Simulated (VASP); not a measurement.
# ZnSe (zincblende type) (F-43m) in VASP: a series of runs

The runs below take ZnSe (zincblende type) through single point, with LDA.

Everything below comes from runs of VASP 6.6.1. Logs are shortened: lines on timing, memory, paths and dates and some standing lists are left out, and cuts for length are marked.

## Step 1: The cell of the first run

Symmetry: F-43m, No. 216, cubic system. The conventional cell has a = 5.454 Å, b = 5.454 Å, c = 5.454 Å, α = 90.00°, β = 90.00°, γ = 90.00°. Within 3.1 Å of Zn (site symmetry -43m) lie 4 Se at 2.36 Å. Se (site symmetry -43m) has 4 Zn at 2.36 Å within 3.1 Å.

## Step 2: Single point, LDA (20.28 Å³/atom)

INCAR reads:

```
SYSTEM = ZnSe
ALGO     = Normal         ! electronic algorithm
EDIFF    = 1E-6           ! SCF threshold, eV
ENCUT    = 500            ! plane-wave cutoff, eV
GGA_COMPAT= .FALSE.      
ISIF     = 2              ! what is computed and relaxed
ISMEAR   = -1             ! smearing method
LASPH    = .TRUE.         ! aspherical terms in the spheres
LCHARG   = .TRUE.         ! write CHGCAR
LELF     = .TRUE.         ! ELF
LREAL    = .FALSE.        ! projectors in reciprocal space
LVHAR    = .TRUE.       
LWAVE    = .FALSE.        ! write WAVECAR
NBANDS   = 16             ! bands
NELM     = 120            ! most SCF steps
PREC     = Accurate       ! precision mode
SIGMA    = 0.08           ! smearing width, eV
```

KPOINTS reads:

```
k-points
0
G
  11 11 11
  0 0 0
```

POSCAR reads:

```
ZnSe
1.0
    0.0000000000      2.7270719940      2.7270719940
    2.7270719940      0.0000000000      2.7270719940
    2.7270719940      2.7270719940      0.0000000000
Zn Se
1 1
Direct
    0.0000000000      0.0000000000      0.0000000000
    0.2500000000      0.2500000000      0.2500000000
```

Potentials or basis: VASP PAW LDA potentials, release 64 (Zn, Se).

The run is started by

```sh
$ cat potpaw_LDA.64/Zn/POTCAR potpaw_LDA.64/Se/POTCAR > POTCAR
$ mpirun -np 1 vasp_std > vasp.out
```

OUTCAR:

```text
SYSTEM = ZnSe
   EDIFF = 1E-6
   ENCUT = 500
   ISIF = 2
   ISMEAR = -1
   LASPH = .TRUE.
   LREAL = .FALSE.
   NELM = 120
   PREC = Accurate

 ion  position               nearest neighbor table
   1  0.000  0.000  0.000-   2 2.36   2 2.36   2 2.36   2 2.36
   2  0.250  0.250  0.250-   1 2.36   1 2.36   1 2.36   1 2.36

  LATTYP: Found a face centered cubic cell.
 ALAT       =     5.4541439880

  Lattice vectors:

 A1 = (   0.0000000000,   2.7270719940,   2.7270719940)
 A2 = (   2.7270719940,   0.0000000000,   2.7270719940)
 A3 = (   2.7270719940,   2.7270719940,   0.0000000000)

Analysis of symmetry for initial positions (statically):
=====================================================================
 Subroutine PRICEL returns:
 Original cell was already a primitive cell.

 Routine SETGRP: Setting up the symmetry group for a
 face centered cubic supercell.

 Subroutine GETGRP returns: Found 24 space group operations
 (whereof 24 operations were pure point group operations)
 out of a pool of 48 trial point group operations.

The static configuration has the point symmetry T_d .

Analysis of symmetry for dynamics (positions and initial velocities):
=====================================================================
 Subroutine PRICEL returns:
 Original cell was already a primitive cell.

 Routine SETGRP: Setting up the symmetry group for a
 face centered cubic supercell.

 Subroutine GETGRP returns: Found 24 space group operations
 (whereof 24 operations were pure point group operations)
 out of a pool of 48 trial point group operations.

The dynamic configuration has the point symmetry T_d .

 Subroutine INISYM returns: Found 24 space group operations
 (whereof 24 operations are pure point group operations),
 and found     1 'primitive' translations

----------------------------------------------------------------------------------------

                                     Primitive cell

  volume of cell :      40.5620

  direct lattice vectors                    reciprocal lattice vectors
     0.000000000  2.727071994  2.727071994    -0.183346828  0.183346828  0.183346828
     2.727071994  0.000000000  2.727071994     0.183346828 -0.183346828  0.183346828
     2.727071994  2.727071994  0.000000000     0.183346828  0.183346828 -0.183346828

  length of vectors
     3.856662199  3.856662199  3.856662199     0.317566022  0.317566022  0.317566022

  position of ions in fractional coordinates (direct lattice)
     0.000000000  0.000000000  0.000000000
     0.250000000  0.250000000  0.250000000

  ion indices of the primitive-cell ions
   primitive index   ion index
                 1           1
                 2           2

----------------------------------------------------------------------------------------

 KPOINTS: k-points

Automatic generation of k-mesh.
 Grid dimensions read from file:
 generate k-points for:   11   11   11

 Generating k-lattice:

  Cartesian coordinates                     Fractional coordinates (reciprocal lattice)
    -0.016667893  0.016667893  0.016667893     0.090909091  0.000000000  0.000000000
     0.016667893 -0.016667893  0.016667893     0.000000000  0.090909091  0.000000000
     0.016667893  0.016667893 -0.016667893     0.000000000  0.000000000  0.090909091

  Length of vectors
     0.028869638  0.028869638  0.028869638

  Shift w.r.t. Gamma in fractional coordinates (k-lattice)
     0.000000000  0.000000000  0.000000000

 Subroutine IBZKPT returns following result:
 ===========================================

 Found     56 irreducible k-points:

 Following reciprocal coordinates:
            Coordinates               Weight
  0.000000  0.000000  0.000000      1.000000
  0.090909  0.000000  0.000000      8.000000
  0.181818  0.000000  0.000000      8.000000
  0.272727  0.000000  0.000000      8.000000
  0.363636  0.000000  0.000000      8.000000
  0.454545  0.000000  0.000000      8.000000
[... 16 lines left out ...]
 -0.272727  0.181818  0.000000     24.000000
 -0.181818  0.181818  0.000000     12.000000
 [... further k-points ...]
   k-points           NKPTS =     56   k-points in BZ     NKDIM =     56   number of bands    NBANDS=     16
   number of dos      NEDOS =    301   number of ions     NIONS =      2
   total plane-waves  NPLWV =  21952
   dimension x,y,z NGX =    28 NGY =   28 NGZ =   28
   dimension x,y,z NGXF=    56 NGYF=   56 NGZF=   56
   ions per type =               1   1
   NGX,Y,Z   is equivalent  to a cutoff of  12.07, 12.07, 12.07 a.u.
   NGXF,Y,Z  is equivalent  to a cutoff of  24.14, 24.14, 24.14 a.u.
 SYSTEM =  ZnSe
   PREC   = accura    normal or accurate (medium, high low for compatibility)
   ISTART =      0    job   : 0-new  1-cont  2-samecut
   ICHARG =      2    charge: 1-file 2-atom 10-const
   ISPIN  =      1    spin polarized calculation?
   LNONCOLLINEAR =      F non collinear calculations
   LSORBIT =      F    spin-orbit coupling
   LASPH  =      T    aspherical Exc in radial PAW
   ENCUT  =  500.0 eV  36.75 Ry    6.06 a.u.   7.03  7.03  7.03*2*pi/ulx,y,z
   NELM   =    120;   NELMIN=  2; NELMDL= -5     # of ELM steps
   EDIFF  = 0.1E-05   stopping-criterion for ELM
   LREAL  =      F    real-space projection
   EDIFFG = 0.1E-04   stopping-criterion for IOM
   NSW    =      0    number of steps for IOM
   IBRION =     -1    ionic relax: 0-MD 1-quasi-New 2-CG
   NFREE  =      0    steps in history (QN), initial steepest desc. (CG)
   ISIF   =      2    stress and relaxation
   ISYM   =      2    0-nonsym 1-usesym 2-fastsym
   POTIM  = 0.5000    time-step for ionic-motion
   TEBEG  =    0.0;   TEEND  =   0.0 temperature during run
   PSTRESS=    0.0 pullay stress
   NELECT =      18.0000    total number of electrons
   NUPDOWN=      -1.0000    fix difference up-down
   EMIN   =  10.00;   EMAX   =-10.00  energy-range for DOS
   EFERMI =   0.00;   METHOD = LEGACY
   ISMEAR =    -1;   SIGMA  =   0.08  broadening in eV -4-tet -1-fermi 0-gaus
   EFERMI_NEDOS =   21; number of points for ismear=-14 and -15
   IALGO  =     38    algorithm
   IMIX   =      4    mixing-type and parameters
     AMIX     =   0.40;   BMIX     =  1.00
     AMIX_MAG =   1.60;   BMIX_MAG =  1.00
  volume/ion in A,a.u.               =      20.28       136.86
  Fermi-wavevector in a.u.,A,eV,Ry     =   1.248703  2.359706 21.215000  1.559259
  Thomas-Fermi vector in A             =   2.382777
   LORBIT       =      0    0 simple, 1 ext, 2 COOP (PROOUT), +10 PAW based schemes
   GGA     = CA    functional components
   LHFCALC =     F    Hartree Fock is set to
   AEXX    =    0.0000 exact exchange contribution
   IVDW    =     0    specifies the selected vdW correction
   LEPSILON=     F    determine dielectric tensor
   LRPA    =     F    only Hartree local field effects (RPA)
 non-spin polarized calculation
  energy-cutoff  :      500.00
  volume of cell :       40.56
 maximum number of plane-waves:      1041
   NGX = 13   NGY = 13   NGZ = 13

 number of electron      17.9999988 magnetization

 Free energy of the ion-electron system (eV)
  ---------------------------------------------------
  ext. energy  EPLUGINS =         0.00000000
  ---------------------------------------------------
  free energy    TOTEN  =        -7.32699983 eV

  energy without entropy =       -7.32699930  energy(sigma->0) =       -7.32699956

 E-fermi :   3.4651     XC(G=0): -10.2198

 val. band max:        2.5915779790   @ k =   0.0000   0.0000   0.0000
 cond. band min:       4.1493005215   @ k =   0.0000   0.0000   0.0000
 fundamental gap:      1.5577225425
 Fermi energy:         3.4650590784

 k-point     1 :       0.0000    0.0000    0.0000
  band No.  band energies     occupation
      1     -11.5076      2.00000
      2      -4.5741      2.00000
      3      -4.5741      2.00000
      4      -4.5741      2.00000
      5      -4.1036      2.00000
      6      -4.1036      2.00000
[... 8 lines left out ...]
     15      14.3130      0.00000
     16      14.3130      0.00000

 k-point     2 :       0.0909    0.0000    0.0000
  band No.  band energies     occupation
      1     -11.4405      2.00000
      2      -4.5754      2.00000
      3      -4.5631      2.00000
      4      -4.5631      2.00000
      5      -4.1050      2.00000
      6      -4.1050      2.00000
[... 8 lines left out ...]
     15      13.6473      0.00000
     16      13.6473      0.00000

 k-point     3 :       0.1818    0.0000    0.0000
  band No.  band energies     occupation
      1     -11.2518      2.00000
      2      -4.5671      2.00000
      3      -4.5350      2.00000
      4      -4.5350      2.00000
      5      -4.1065      2.00000
      6      -4.1065      2.00000
[... 8 lines left out ...]
     15      13.0684      0.00000
     16      13.6521      0.00000

 k-point     4 :       0.2727    0.0000    0.0000
  band No.  band energies     occupation
      1     -10.9818      2.00000
      2      -4.5132      2.00000
      3      -4.5024      2.00000
      4      -4.5024      2.00000
      5      -4.1026      2.00000
      6      -4.1026      2.00000
[... 8 lines left out ...]
     15      13.2400      0.00000
     16      13.2400      0.00000

 k-point     5 :       0.3636    0.0000    0.0000
  band No.  band energies     occupation
      1     -10.7051      2.00000
      2      -4.4781      2.00000
      3      -4.4781      2.00000
      4      -4.3553      2.00000
      5      -4.0915      2.00000
      6      -4.0915      2.00000
[... 8 lines left out ...]
     15      14.2218      0.00000
     16      14.2218      0.00000

 k-point     6 :       0.4545    0.0000    0.0000
  band No.  band energies     occupation
      1     -10.5241      2.00000
      2      -4.4666      2.00000
      3      -4.4666      2.00000
      4      -4.0810      2.00000
      5      -4.0810      2.00000
      6      -4.0353      2.00000
[... 8 lines left out ...]
     15      15.6692      0.00000
     16      15.6692      0.00000
[... 267 lines left out ...]
 k-point    21 :      -0.4545    0.1818    0.0000
  band No.  band energies     occupation
      1     -10.3755      2.00000
      2      -4.4696      2.00000
      3      -4.4061      2.00000
      4      -4.1664      2.00000
      5      -4.0814      2.00000
      6      -3.8545      2.00000
[... 8 lines left out ...]
     15      15.3547      0.00000
     16      15.7626      0.00000

 k-point    22 :      -0.3636    0.1818    0.0000
  band No.  band energies     occupation
      1     -10.4369      2.00000
      2      -4.4624      2.00000
      3      -4.4202      2.00000
      4      -4.1830      2.00000
      5      -4.1030      2.00000
      6      -3.9967      2.00000
[... 8 lines left out ...]
     15      14.1774      0.00000
     16      15.8328      0.00000

 k-point    23 :      -0.2727    0.1818    0.0000
  band No.  band energies     occupation
      1     -10.6369      2.00000
      2      -4.4653      2.00000
      3      -4.4487      2.00000
      4      -4.3791      2.00000
      5      -4.1214      2.00000
      6      -4.0591      2.00000
[... 8 lines left out ...]
     15      15.0106      0.00000
     16      16.6462      0.00000

 k-point    24 :      -0.1818    0.1818    0.0000
  band No.  band energies     occupation
      1     -10.8915      2.00000
      2      -4.5149      2.00000
      3      -4.4862      2.00000
      4      -4.4738      2.00000
      5      -4.1264      2.00000
      6      -4.0778      2.00000
[... 8 lines left out ...]
     15      14.4630      0.00000
     16      15.8968      0.00000

 [... further k-points ...]
[... 5 lines left out ...]
  --------------------------------------------------------------------------------------
  -------------------------------------------------------------------------------------
  Total        1.4048105      1.4048105      1.4048105      0.0000000      0.0000000      0.0000000
  in kB       55.4892072     55.4892072     55.4892072      0.0000000      0.0000000      0.0000000
  external PRESSURE =      55.4892072 kB  Pullay stress =       0.0000000 kB

 VOLUME and BASIS-vectors are now :
 -----------------------------------------------------------------------------
  energy-cutoff  :      500.00
  volume of cell :       40.56
      direct lattice vectors                 reciprocal lattice vectors
     0.000000000  2.727071994  2.727071994    -0.183346828  0.183346828  0.183346828
     2.727071994  0.000000000  2.727071994     0.183346828 -0.183346828  0.183346828
     2.727071994  2.727071994  0.000000000     0.183346828  0.183346828 -0.183346828

 POSITION                                       TOTAL-FORCE (eV/Angst)
 -----------------------------------------------------------------------------------
      0.00000      0.00000      0.00000        -0.000000     -0.000000      0.000000
      1.36354      1.36354      1.36354         0.000000      0.000000     -0.000000
 -----------------------------------------------------------------------------------
    total drift:                               -0.000000     -0.000000      0.000000

  FREE ENERGIE OF THE ION-ELECTRON SYSTEM (eV)
  ---------------------------------------------------
  free  energy   TOTEN  =        -7.3269998290 eV

  energy  without entropy=       -7.3269993008  energy(sigma->0) =       -7.32699956
```

It took 48 s on 1 thread of Intel Xeon 8259CL, shared host; peak memory 0.16 GiB.

What came out:

```yaml
Free_energy: -7.3270 eV
Pressure: 5.5 GPa
Band_gap_on_the_k_mesh: 1.56 eV
```

Levels at points of the mesh, in eV from the valence-band top:
```csv
k point,band 7,band 8,band 9,band 10,band 11,band 12
"(0.00, 0.00, 0.00)",0.00,0.00,0.00,1.56,5.65,5.65
```

Caveat: the cell stands under pressure.

## Step 3: Single point, LDA (20.28 Å³/atom)

INCAR reads:

```
PREC = Accurate ; ENCUT = 500
EDIFF = 1E-6 ; ISMEAR = -1
SIGMA = 0.08 ; LREAL = F
LASPH = T ; NELM = 120
ALGO = Normal ; ISIF = 2
LWAVE = F ; LCHARG = T
LELF = T ; LVHAR = T
NBANDS = 16 ; GGA_COMPAT = F
```

KPOINTS reads:

```
regular mesh
0
Gamma
  11 11 11
```

POSCAR is that of step 2.

Potentials or basis: VASP PAW LDA potentials, release 64 (Zn, Se).

The run is started by

```sh
$ cat potpaw_LDA.64/Zn/POTCAR potpaw_LDA.64/Se/POTCAR > POTCAR
$ mpirun -np 1 vasp_std > vasp.out
```

Wall time 49 s (1 thread of Intel Xeon 8259CL, shared host); peak memory 0.16 GiB.

Results (log left out):

```yaml
Free_energy: -7.3270 eV
Pressure: 5.5 GPa
Band_gap_on_the_k_mesh: 1.56 eV
```

Levels at points of the mesh, in eV from the valence-band top:
```tsv
k point	band 6	band 7	band 8	band 9	band 10	band 11	band 12	band 13
(0.00, 0.00, 0.00)	-6.70	0.00	0.00	0.00	1.56	5.65	5.65	5.65
```

Caveat: the cell stands under pressure.
